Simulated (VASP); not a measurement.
Crystal: ZnIrC4N4.

```
Zn Ir C N
1.0
     5.88262    0.00000    0.00000
     0.00000    5.88262    0.00000
     0.00000    0.00000    5.88262
Zn Ir C N
1 1 4 4
Cartesian
  2.9413 2.9413 2.9413
  0.0000 0.0000 0.0000
  1.1068 1.1068 1.1068
  1.1068 4.7758 4.7758
  4.7758 1.1068 4.7758
  4.7758 4.7758 1.1068
  1.7823 1.7823 1.7823
  1.7823 4.1003 4.1003
  4.1003 1.7823 4.1003
  4.1003 4.1003 1.7823
```

```yaml
Program: VASP 6.6.1
Task: relaxation of cell and atoms
Functional: PBE
Potentials_or_basis: VASP PAW PBE potentials, release 64 (Zn, Ir, C, N)
Cutoff: 600 eV
k_mesh: 4 × 4 × 4
Occupations: gaussian, width 0.1 eV
Spin: collinear spin
Starting_moments: "[0.0, 1.0, 0.0, 0.0, 0.0, 0.0, 0.0, 0.0, 0.0, 0.0] μB"
```

At the start: pressure 2.5 GPa; volume 20.36 Å³/atom.

**Question.** How do energy, volume and symmetry change on relaxing?

**Answer.** Over 15 steps the energy falls by 18.0 meV/atom and the volume is 20.61 Å³/atom (+1.2 %); space group P-43m (No. 215, to 0.1 Å) before and after; moment 3.00 μB per cell.

The path:
| step | energy change (eV) | largest force (eV/Å) | pressure (GPa) | volume (Å³) |
| --- | --- | --- | --- | --- |
| 1 | 0.0000 | 1.3508 | 2.52 | 203.57 |
| 2 | 0.5718 | 5.3516 | -7.04 | 213.14 |
| 3 | -0.0557 | 1.6849 | -0.01 | 205.64 |
| 4 | -0.1613 | 0.2874 | -0.91 | 209.54 |
| 5 | -0.1625 | 0.1279 | -0.98 | 210.01 |
| 6 | -0.1697 | 0.3805 | -0.33 | 208.57 |
| 7 | -0.1708 | 0.5477 | 0.06 | 207.75 |
| 8 | -0.1735 | 0.4473 | 0.07 | 207.33 |
| 9 | -0.1779 | 0.1554 | 0.13 | 206.13 |
| 10 | -0.1782 | 0.0981 | 0.14 | 205.77 |
| 11 | -0.1784 | 0.0941 | 0.13 | 205.79 |
| 12 | -0.1790 | 0.0823 | 0.10 | 205.84 |
| 13 | -0.1798 | 0.0592 | 0.03 | 205.96 |
| 14 | -0.1801 | 0.0491 | -0.10 | 206.18 |
| 15 | -0.1802 | 0.0295 | -0.06 | 206.10 |

Final structure:
```
CELL_PARAMETERS angstrom
5.90690 0.00000 0.00000
0.00000 5.90690 0.00000
0.00000 0.00000 5.90690
ATOMIC_POSITIONS crystal
Zn 0.50000 0.50000 0.50000
Ir 0.00000 0.00000 0.00000
C 0.19302 0.19302 0.19302
C 0.19302 0.80698 0.80698
C 0.80698 0.19302 0.80698
C 0.80698 0.80698 0.19302
N 0.30797 0.30797 0.30797
N 0.30797 0.69203 0.69203
N 0.69203 0.30797 0.69203
N 0.69203 0.69203 0.30797
```

Timing: the PBE cell relaxation behind this (10 atoms in its input) took 30 min on one MPI rank of Intel Xeon Platinum 8259CL (Skylake/Cascade Lake). Launch command: `mpirun -np 1 vasp_std > vasp.out`. The host was shared with other jobs, which can slow a run.
